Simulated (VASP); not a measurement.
Here is a VASP 6.6.1 calculation.

File POSCAR:

```
GaP
1.0
    0.0000000000      2.7255000000      2.7255000000
    2.7255000000      0.0000000000      2.7255000000
    2.7255000000      2.7255000000      0.0000000000
Ga P
1 1
Direct
    0.0000000000      0.0000000000      0.0000000000
    0.2500000000      0.2500000000      0.2500000000
```

Contents of INCAR.step1:

```
PREC = Accurate
ENCUT = 520
EDIFF = 1E-5
ISMEAR = 0
SIGMA = 0.03
LREAL = False
LASPH = True
NELM = 60
ALGO = Normal
ISIF = 2
LWAVE = True
NBANDS = 16
GGA = PE
KPAR = 4
```

INCAR.step2

```
PREC = Accurate
ENCUT = 520
EDIFF = 1E-6
ISMEAR = 0
SIGMA = 0.03
LREAL = False
LASPH = True
NELM = 60
ALGO = Normal
ISIF = 2
LWAVE = False
LCHARG = True
GGA = PE
LHFCALC = True
HFSCREEN = 0.2079
PRECFOCK = Normal
LVHAR = True
NBANDS = 16
ISTART = 1
KPAR = 4
```

Contents of KPOINTS:

```
regular mesh
0
Gamma
  8 8 8
```

Potentials or basis: VASP PAW PBE potentials, release 64 (Ga_d, P).

Run with:

```bash
$ cat potpaw_PBE.64/Ga_d/POTCAR potpaw_PBE.64/P/POTCAR > POTCAR
$ cp INCAR.step1 INCAR
$ mpirun -np 4 vasp_std > vasp.out
$ cp INCAR.step2 INCAR
$ mpirun -np 4 vasp_std > vasp.out
```

Question: Estimate the pressure.

Answer: 0.5 GPa.

Question: Predict the band gap on the k mesh.

Answer: 2.29 eV (least direct gap 2.79 eV).

Caveat: the PAW data sets were made with another functional, which shifts forces and pressure a little. A k mesh can miss the band edges.

Time and hardware: the HSE06 single point behind this (2 atoms in its input) took 54 min (wall time) on 4 MPI ranks of AMD EPYC 7R13 (Zen 3). The host was shared with other jobs, which can slow a run.
